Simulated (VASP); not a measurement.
# Zn (P6_3/mmc) in VASP: a series of runs, part 4 of 4

VASP 6.6.1.

**5. Electric field gradients, PBE (14.45 Å³/atom)**

This run uses another cell than the first one, of 14.45 Å³/atom.

The input, INCAR:

```
SYSTEM = Zn
PREC     = Accurate       ! precision mode
ENCUT    = 400            ! plane-wave cutoff, eV
EDIFF    = 1E-8           ! SCF threshold, eV
ISMEAR   = -1             ! smearing method
SIGMA    = 0.03           ! smearing width, eV
LREAL    = .FALSE.        ! projectors in reciprocal space
LASPH    = .TRUE.         ! aspherical terms in the spheres
NELM     = 120            ! most SCF steps
ALGO     = Normal         ! electronic algorithm
ISIF     = 2              ! what is computed and relaxed
LWAVE    = .FALSE.        ! write WAVECAR
LCHARG   = .FALSE.        ! write CHGCAR
GGA      = PE             ! functional
LEFG     = .TRUE.       
NBANDS   = 19             ! bands
GGA_COMPAT= .FALSE.
```

The input, KPOINTS:

```
regular mesh
0
G
  18 18 8
  0 0 0
```

The input, POSCAR:

```
Zn
1.0
    2.6196232574      0.0000000000      0.0000000000
   -1.3098116287      2.2686602892      0.0000000000
    0.0000000000      0.0000000000      4.8628414268
Zn
2
Direct
    0.3333333333      0.6666666667      0.2500000000
    0.6666666667      0.3333333333      0.7500000000
```

Potentials or basis: VASP PAW PBE potentials, release 64 (Zn).

Launch:

```console
$ cat potpaw_PBE.64/Zn/POTCAR > POTCAR
$ mpirun -np 1 vasp_std > vasp.out
```

OUTCAR:

```text
SYSTEM = Zn
   PREC = Accurate
   ENCUT = 400
   EDIFF = 1E-8
   ISMEAR = -1
   LREAL = .FALSE.
   LASPH = .TRUE.
   NELM = 120
   ISIF = 2
   GGA = PE

 ion  position               nearest neighbor table
   1  0.333  0.667  0.250-   2 2.86   2 2.86   2 2.86   2 2.86   2 2.86   2 2.86
   2  0.667  0.333  0.750-   1 2.86   1 2.86   1 2.86   1 2.86   1 2.86   1 2.86

  LATTYP: Found a hexagonal cell.
 ALAT       =     2.6196232574
 C/A-ratio  =     1.8563132745

  Lattice vectors:

 A1 = (   2.6196232574,   0.0000000000,   0.0000000000)
 A2 = (  -1.3098116287,   2.2686602892,   0.0000000000)
 A3 = (   0.0000000000,   0.0000000000,   4.8628414268)

Analysis of symmetry for initial positions (statically):
=====================================================================
 Subroutine PRICEL returns:
 Original cell was already a primitive cell.

 Routine SETGRP: Setting up the symmetry group for a
 hexagonal supercell.
[... 719 lines left out ...]
  volume of cell :       28.90
      direct lattice vectors                 reciprocal lattice vectors
     2.619623257  0.000000000  0.000000000     0.381734281  0.220394390  0.000000000
    -1.309811629  2.268660289  0.000000000     0.000000000  0.440788780  0.000000000
     0.000000000  0.000000000  4.862841427     0.000000000  0.000000000  0.205641088

 POSITION                                       TOTAL-FORCE (eV/Angst)
 -----------------------------------------------------------------------------------
     -0.00000      1.51244      1.21571        -0.000000     -0.000000      0.000000
      1.30981      0.75622      3.64713         0.000000      0.000000      0.000000
 -----------------------------------------------------------------------------------
    total drift:                               -0.000000      0.000000      0.000000

  FREE ENERGIE OF THE ION-ELECTRON SYSTEM (eV)
  ---------------------------------------------------
  free  energy   TOTEN  =        -2.1947646090 eV

  energy  without entropy=       -2.1933491822  energy(sigma->0) =       -2.19405690

 Electric field gradients (V/A^2)
---------------------------------------------------------------------
 ion       V_xx      V_yy      V_zz      V_xy      V_xz      V_yz
---------------------------------------------------------------------
   1     -19.312   -19.309    38.620     0.003     0.000    -0.000
   2     -19.312   -19.309    38.620     0.003    -0.000     0.000
---------------------------------------------------------------------

 Electric field gradients after diagonalization (V/A^2)
 (convention: |V_zz| > |V_xx| > |V_yy|)
----------------------------------------------------------------------
 ion       V_xx      V_yy      V_zz     asymmetry (V_yy - V_xx)/ V_zz
----------------------------------------------------------------------
   1     -19.313   -19.307    38.620       0.000
   2     -19.313   -19.307    38.620       0.000
----------------------------------------------------------------------

           NMR quadrupolar parameters

 Cq : quadrupolar parameter    Cq=e*Q*V_zz/h
 eta: asymmetry parameters     (V_yy - V_xx)/ V_zz
 Q  : nuclear electric quadrupole moment in mb (millibarn)
----------------------------------------------------------------------
 ion       Cq(MHz)       eta       Q (mb)
----------------------------------------------------------------------
   1       0.093       0.000       1.000
   2       0.093       0.000       1.000
----------------------------------------------------------------------
```

OSZICAR:

```text
N       E                     dE             d eps       ncg     rms          rms(c)
DAV:   1     0.101489410485E+03    0.10149E+03   -0.10597E+04  7254   0.171E+03
DAV:   2     0.186393425902E+01   -0.99625E+02   -0.95980E+02  7090   0.267E+02
DAV:   3    -0.241025649228E+01   -0.42742E+01   -0.42598E+01  7951   0.628E+01
DAV:   4    -0.243141510920E+01   -0.21159E-01   -0.21155E-01  7686   0.463E+00
DAV:   5    -0.243144081239E+01   -0.25703E-04   -0.25703E-04  7705   0.142E-01    0.447E+00
DAV:   6    -0.221116903643E+01    0.22027E+00   -0.82803E-01  7818   0.196E+01    0.328E+00
DAV:   7    -0.219998617505E+01    0.11183E-01   -0.28529E-02  8912   0.288E+00    0.167E+00
DAV:   8    -0.219476318065E+01    0.52230E-02   -0.16258E-03  9705   0.639E-01    0.473E-02
DAV:   9    -0.219476224448E+01    0.93617E-06   -0.22231E-04  9453   0.191E-01    0.347E-02
DAV:  10    -0.219476523041E+01   -0.29859E-05   -0.22116E-05  7415   0.550E-02    0.298E-03
DAV:  11    -0.219476496179E+01    0.26861E-06   -0.84379E-08  8106   0.303E-03    0.176E-03
DAV:  12    -0.219476460671E+01    0.35508E-06   -0.23931E-08  6802   0.323E-03    0.968E-05
DAV:  13    -0.219476460902E+01   -0.23156E-08   -0.36061E-09  4105   0.467E-04
   1 F= -.21947646E+01 E0= -.21940569E+01  d E =-.141543E-02
```

stdout:

```text
POSCAR found type information on POSCAR Zn
 POSCAR found :  1 types and       2 ions
 scaLAPACK will be used
 LDA part: xc-table for (Slater+PW92), standard interpolation
 POSCAR, INCAR and KPOINTS ok, starting setup
 FFT: planning ... GRIDC
 FFT: planning ... GRID_SOFT
 FFT: planning ... GRID
 WAVECAR not read
 entering main loop
ion   1

ion   2
```

Run time: 47 s. Hardware: 1 thread of Intel Xeon 8259CL, shared host; peak memory 0.17 GiB.

Results:

* Free energy: -2.1948 eV
* Pressure: 3.7 GPa
* Band gap on the k mesh: zero (bands 12 and 13 overlap by 4.65 eV)
* Largest electric field gradient by atom: Zn +38.6 V/Å²

Levels at points of the mesh, in eV from the Fermi level:
| k point | band 10 | band 11 | band 12 | band 13 | band 14 | band 15 |
| --- | --- | --- | --- | --- | --- | --- |
| (0.00, 0.00, 0.00) | -7.33 | -7.33 | -4.05 | -3.16 | 13.93 | 17.64 |
| (0.50, 0.00, 0.00) | -7.12 | -3.16 | -2.35 | 2.60 | 3.44 | 4.25 |
| (0.00, 0.00, 0.50) | -7.43 | -7.43 | -7.43 | 4.60 | 4.60 | 19.31 |
| (0.50, 0.00, 0.50) | -7.13 | -2.18 | -2.18 | 0.08 | 0.08 | 10.32 |

Electric field gradients, principal values (V/Å²):
```csv
atom,least,middle,greatest (by size)
1 Zn,-19.307,-19.313,38.620
2 Zn,-19.307,-19.313,38.620
```

Caveat: the cell stands under pressure; without QUAD_EFG the Cq values of the log hold for a quadrupole moment of 1 mb, not for the nuclei.

**6. Electric field gradients, PBE (15.59 Å³/atom)**

This run uses another cell than the first one, of 15.59 Å³/atom.

The input, INCAR:

```
PREC = Accurate
ENCUT = 400
EDIFF = 1E-8
ISMEAR = -1
SIGMA = 0.03
LREAL = False
LASPH = True
NELM = 120
ALGO = Normal
ISIF = 2
LWAVE = False
LCHARG = False
GGA = PE
LEFG = True
NBANDS = 19
GGA_COMPAT = False
```

The input, KPOINTS:

```
regular mesh
0
Gamma
  18 18 8
```

The input, POSCAR:

```
Zn
1.0
    2.6868221764      0.0000000000      0.0000000000
   -1.3434110882      2.3268562602      0.0000000000
    0.0000000000      0.0000000000      4.9875836722
Zn
2
Direct
    0.3333333333      0.6666666667      0.2500000000
    0.6666666667      0.3333333333      0.7500000000
```

Potentials or basis: VASP PAW PBE potentials, release 64 (Zn).

Launch:

```console
$ cat potpaw_PBE.64/Zn/POTCAR > POTCAR
$ mpirun -np 1 vasp_std > vasp.out
```

OUTCAR:

```text
PREC = Accurate
   ENCUT = 400
   EDIFF = 1E-8
   ISMEAR = -1
   LREAL = False
   LASPH = True
   NELM = 120
   ISIF = 2
   GGA = PE

 ion  position               nearest neighbor table
   1  0.333  0.667  0.250-   2 2.94   2 2.94   2 2.94   2 2.94   2 2.94   2 2.94
   2  0.667  0.333  0.750-   1 2.94   1 2.94   1 2.94   1 2.94   1 2.94   1 2.94

  LATTYP: Found a hexagonal cell.
 ALAT       =     2.6868221764
 C/A-ratio  =     1.8563132745

  Lattice vectors:

 A1 = (   2.6868221764,   0.0000000000,   0.0000000000)
[... 743 lines left out ...]
  ---------------------------------------------------
  free  energy   TOTEN  =        -2.2095531649 eV

  energy  without entropy=       -2.2080036611  energy(sigma->0) =       -2.20877841

 Electric field gradients (V/A^2)
---------------------------------------------------------------------
 ion       V_xx      V_yy      V_zz      V_xy      V_xz      V_yz
---------------------------------------------------------------------
   1     -16.769   -16.773    33.542    -0.003     0.000    -0.000
   2     -16.769   -16.773    33.542    -0.003    -0.000     0.000
---------------------------------------------------------------------

 Electric field gradients after diagonalization (V/A^2)
 (convention: |V_zz| > |V_xx| > |V_yy|)
----------------------------------------------------------------------
 ion       V_xx      V_yy      V_zz     asymmetry (V_yy - V_xx)/ V_zz
----------------------------------------------------------------------
   1     -16.775   -16.767    33.542       0.000
   2     -16.775   -16.767    33.542       0.000
----------------------------------------------------------------------

           NMR quadrupolar parameters

 Cq : quadrupolar parameter    Cq=e*Q*V_zz/h
 eta: asymmetry parameters     (V_yy - V_xx)/ V_zz
 Q  : nuclear electric quadrupole moment in mb (millibarn)
----------------------------------------------------------------------
 ion       Cq(MHz)       eta       Q (mb)
----------------------------------------------------------------------
   1       0.081       0.000       1.000
   2       0.081       0.000       1.000
----------------------------------------------------------------------
```

It took 58 s on 1 thread of Intel Xeon 8259CL, shared host; peak memory 0.17 GiB.

What came out:

```yaml
Free_energy: -2.2096 eV
Pressure: -2.3 GPa
Band_gap_on_the_k_mesh: zero (bands 12 and 13 overlap by 4.66 eV)
Largest_electric_field_gradient_by_atom: Zn +33.5 V/Å²
```

Electric field gradients, principal values (V/Å²):
```csv
atom,least,middle,greatest (by size)
1 Zn,-16.767,-16.775,33.542
2 Zn,-16.767,-16.775,33.542
```

Caveat: without QUAD_EFG the Cq values of the log hold for a quadrupole moment of 1 mb, not for the nuclei.

**7. The runs side by side**

| cell | cutoff (eV) | gap on the mesh (eV) | pressure (GPa) |
| --- | --- | --- | --- |
| a = 2.610, b = 2.610, c = 4.846 Å, angles 90.0, 90.0, 120.0°, 2 atoms | 520 | none | 5.3 |
| a = 2.629, b = 2.629, c = 4.880 Å, angles 90.0, 90.0, 120.0°, 2 atoms | 520 | none | 3.3 |
| a = 2.620, b = 2.620, c = 4.863 Å, angles 90.0, 90.0, 120.0°, 2 atoms | 400 | none | 3.7 |
| a = 2.687, b = 2.687, c = 4.988 Å, angles 90.0, 90.0, 120.0°, 2 atoms | 400 | none | -2.3 |

Alike in all rows: task electric field gradients; level PBE; potentials or basis VASP PAW PBE potentials, release 64 (Zn); no spin polarisation; k mesh 18 × 18 × 8; smearing fermi-dirac 0.03 eV.

Caveats: the cell stands under pressure (at least some runs).

Total energies depend on the potentials used, so only differences within one code and one set of settings carry meaning.
